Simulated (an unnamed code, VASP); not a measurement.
**Tl in VASP and in the unnamed code**

INCAR

```
SYSTEM = Tl
ALGO     = Normal         ! electronic algorithm
EDIFF    = 1E-6           ! SCF threshold, eV
ENCUT    = 520            ! plane-wave cutoff, eV
GGA      = CA             ! functional
ISIF     = 2              ! what is computed and relaxed
ISMEAR   = 1              ! smearing method
LASPH    = .True.         ! aspherical terms in the spheres
LCHARG   = .False.        ! write CHGCAR
LREAL    = .False.        ! projectors in reciprocal space
LWAVE    = .False.        ! write WAVECAR
NBANDS   = 20             ! bands
NELM     = 100            ! most SCF steps
PREC     = Accurate       ! precision mode
SIGMA    = 0.2            ! smearing width, eV
```

KPOINTS

```
k-points
0
Gamma
  11 11 6
  0 0 0
```

The input POSCAR:

```
Tl
1.0
    3.4014029632      0.0000000000      0.0000000000
   -1.7007014816      2.9457013746      0.0000000000
    0.0000000000      0.0000000000      5.4430041633
Tl
2
Direct
    0.3333333333      0.6666666667      0.2500000000
    0.6666666667      0.3333333333      0.7500000000
```

Input for the unnamed code:

```yaml
crystal:
  lattice:
    - [3.4014029632, 0.0, 0.0]
    - [-1.7007014816, 2.9457013746, 0.0]
    - [0.0, 0.0, 5.4430041633]
  atoms:
    - { symbol: Tl, position: [0.3333333333, 0.6666666667, 0.25] }
    - { symbol: Tl, position: [0.6666666667, 0.3333333333, 0.75] }
hamiltonian:
  xc: lda
  pseudopotentials:
    kind: paw
    paw:
      Tl: "pseudopotentials/Tl.paw"
basis:
  ecutwfc: 420
  fft_grid_basis: typed
kpoints:
  mp_grid: { grid: [11, 11, 6], shift: [0, 0, 0] }
magnetization:
  spin_polarized: false
scf:
  occupations: { method: cold, width: 0.2 }
  lower_state_search: "off"
output:
  stress: true
  write_density: true
  write_potential: true
  elf: true
  volumetric_format: npy
```

Alike in both runs: task single point; functional LDA; k mesh 11 × 11 × 6; no spin polarisation.

|  | VASP | unnamed code |
| --- | --- | --- |
| version | VASP 6.6.1 | unnamed code |
| potentials or method | VASP PAW LDA potentials, release 64 (Tl_d), cutoff 520 eV | plane waves (420 eV) with PAW, scalar-relativistic |
| occupations | methfessel-paxton of order 1, width 0.2 eV | cold, width 0.2 eV |
| valence electrons in the cell | 26 | 26 |

```csv
,VASP,unnamed code,unnamed code less VASP
pressure (GPa),0.1,0.0,-0.10
"traceless stress, the component that is largest in VASP (GPa)",0.20,0.10,-0.101
```

LDA's correlation is that of Perdew and Zunger in VASP and of Perdew and Wang (1992) in the unnamed code.

Neither program's run includes spin-orbit coupling.

Time and hardware:

|  | VASP | unnamed code |
| --- | --- | --- |
| wall time | not given | 1.9 s |
| run on | 1 core | 2 threads |
| processor | AMD EPYC 9R45 (Zen 5) | Arm Neoverse V1 |
| launch command | `mpirun -np 1 vasp_std > vasp.out` | `dft run input.yaml --threads 2 --pin off --max-ram 5120MiB --backend cpu --events-out ev --progress --plain --runs-dir out` |

Each time is that of a single run on a shared host, so it is rough. A time includes anything else that the run computed. The unnamed code was a development build. These times show the scale of the cost.
